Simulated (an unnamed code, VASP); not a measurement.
# ZnCu in VASP and in the unnamed code

Contents of INCAR:

```
SYSTEM = ZnCu
PREC = Accurate
ENCUT = 820
EDIFF = 1E-6
ISMEAR = 0
SIGMA = 0.15
LREAL = .FALSE.
LASPH = .TRUE.
NELM = 120
ALGO = Normal
ISIF = 2
LWAVE = .FALSE.
LCHARG = .FALSE.
GGA = PE
NBANDS = 22
GGA_COMPAT = .FALSE.
```

File KPOINTS:

```
Automatic mesh
0
G
  16 16 16
  0 0 0
```

POSCAR

```
ZnCu
1.0
    2.9450000000      0.0000000000      0.0000000000
    0.0000000000      3.0333500000      0.0000000000
    0.0000000000      0.0000000000      2.9450000000
Zn Cu
1 1
Direct
    0.5000000000      0.5000000000      0.5000000000
    0.0000000000      0.0000000000      0.0000000000
```

Input for the unnamed code:

```yaml
crystal:
  lattice:
    - [2.945, 0.0, 0.0]
    - [0.0, 3.03335, 0.0]
    - [0.0, 0.0, 2.945]
  atoms:
    - { symbol: Zn, position: [0.5, 0.5, 0.5] }
    - { symbol: Cu, position: [0.0, 0.0, 0.0] }
basis:
  ecutwfc: 420
kpoints:
  mp_grid: { grid: [16, 16, 16] }
hamiltonian:
  xc: pbe
scf:
  occupations: { method: gaussian, width: 0.15 }
output:
  forces: true
  stress: true
  eigenvalues: true
  write_density: true
  write_potential: true
  elf: true
  volumetric_format: npy
```

Change from the starting cell: strain +0.0300 x Voigt [0, 1, 0, 0, 0, 0], atoms carried along.

Alike in both runs: task single point; functional PBE; k mesh 16 × 16 × 16; occupations gaussian, width 0.15 eV; no spin polarisation.

|  | VASP | unnamed code |
| --- | --- | --- |
| version | VASP 6.6.1 | unnamed code |
| potentials or method | VASP PAW PBE potentials, release 64 (Zn, Cu_sv_GW) | scalar-relativistic, plane waves, PAW |
| plane-wave cutoff (eV) | 820 | 420 |
| valence electrons in the cell | 31 | 31 |

The unnamed code gave:

```
gap on the k mesh at the Fermi level (eV) : none
pressure (GPa)                            : -1.2
```

Task: What did VASP give for the same quantities?

Result: gap on the k mesh at the Fermi level (eV): none; pressure (GPa): -1.6.

A gap of «none» marks a metal or a gap that the smearing closes.

Cost of the runs:

- unnamed code: 22 s of wall time on 1 thread of an Arm Neoverse N1, started by `dft run input.yaml --threads 1 --pin off --max-ram 2560MiB --backend cpu --events-out ev --progress --plain --runs-dir out`.

Each time is that of a single run on a shared host, so it is rough. A run may also have computed things that aren't shown. The unnamed code was a development build. These times show the scale of the cost.
